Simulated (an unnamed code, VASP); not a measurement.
ReF3: VASP beside the unnamed code

The input INCAR:

```
PREC     = Accurate       # precision mode
ENCUT    = 520            # plane-wave cutoff, eV
EDIFF    = 1E-7           # SCF threshold, eV
ISMEAR   = 0              # smearing method
SIGMA    = 0.05           # smearing width, eV
LREAL    = False          # projectors in reciprocal space
LASPH    = True           # aspherical terms in the spheres
NELM     = 150            # most SCF steps
ALGO     = Normal         # electronic algorithm
ISIF     = 2              # what is computed and relaxed
LWAVE    = False          # write WAVECAR
LCHARG   = True           # write CHGCAR
ISPIN    = 2              # spin polarisation
MAGMOM   = 1.11 0 0 0     # initial moments
LORBIT   = 11             # projections on sites
LMAXMIX  = 4              # l up to which the mixer works
GGA      = PS             # functional
LELF     = True           # ELF
LVHAR    = True         
NBANDS   = 26             # bands
```

Contents of KPOINTS:

```
regular mesh
0
Gamma
  8 8 8
```

POSCAR

```
ReF3
1.0
    4.0738861227      0.0000000000      0.0000000000
    0.0000000000      4.0738861227      0.0000000000
    0.0000000000      0.0000000000      4.0738861227
Re F
1 3
Direct
    0.0000000000      0.0000000000      0.0000000000
    0.5000000000      0.0000000000      0.0000000000
    0.0000000000      0.0000000000      0.5000000000
    0.0000000000      0.5000000000      0.0000000000
```

Input for the unnamed code:

```yaml
crystal:
  lattice:
    - [4.0738861227, 0.0, 0.0]
    - [0.0, 4.0738861227, 0.0]
    - [0.0, 0.0, 4.0738861227]
  atoms:
    - { symbol: Re, position: [0.0, 0.0, 0.0], spin: 1.11 }
    - { symbol: F, position: [0.5, 0.0, 0.0] }
    - { symbol: F, position: [0.0, 0.0, 0.5] }
    - { symbol: F, position: [0.0, 0.5, 0.0] }
basis:
  ecutwfc: 420
  ecutrho_ratio: 4
kpoints:
  mp_grid: { grid: [8, 8, 8] }
hamiltonian:
  xc: pbesol
scf:
  occupations: { method: gaussian, width: 0.05 }
output:
  forces: true
  stress: true
  eigenvalues: true
  populations: true
magnetization:
  spin_polarized: true
```

Alike in both runs: task single point; functional PBEsol; k mesh 8 × 8 × 8; occupations gaussian, width 0.05 eV; collinear spin.

|  | VASP | unnamed code |
| --- | --- | --- |
| version | VASP 6.6.1 | unnamed code |
| potentials or method | VASP PAW PBE potentials, release 64 (Re, F) | scalar-relativistic, plane waves, PAW |
| plane-wave cutoff (eV) | 520 | 420 |
| valence electrons in the cell | 28 | 36 |

```tsv
	VASP	unnamed code	unnamed code less VASP
gap on the k mesh at the Fermi level (eV)	none	none	-
pressure (GPa)	-3.3	-4.2	-0.93
net moment per atom (μB)	0.51	0.51	0.000
size of the moment on the site where the two differ most (μB)	1.71	1.04	-0.667
```

VASP's potentials were made for PBE, not for PBEsol. Site moments also hang on the region over which each program counts them. A gap of «none» marks a metal or a gap that the smearing closes. VASP's potentials hold 28 valence electrons a cell and the unnamed code's 36, so a difference there can come from the potentials and not from the codes.

Spin-orbit coupling is off throughout.

How long it took:

|  | VASP | unnamed code |
| --- | --- | --- |
| wall time | not given | 5.3 s |
| run on | 1 core | 4 threads |
| processor | Intel Xeon 6975P-C (Granite Rapids) | not recorded |
| launch command | `mpirun -np 1 vasp_std > vasp.out` | `dft run input.yaml --threads 4 --pin off --max-ram 4096MiB --backend cpu --events-out ev --progress --plain --runs-dir out` |

Each run was timed once on a host shared with other jobs, which can slow it. A time includes anything else that the run computed. The unnamed code was a development build.
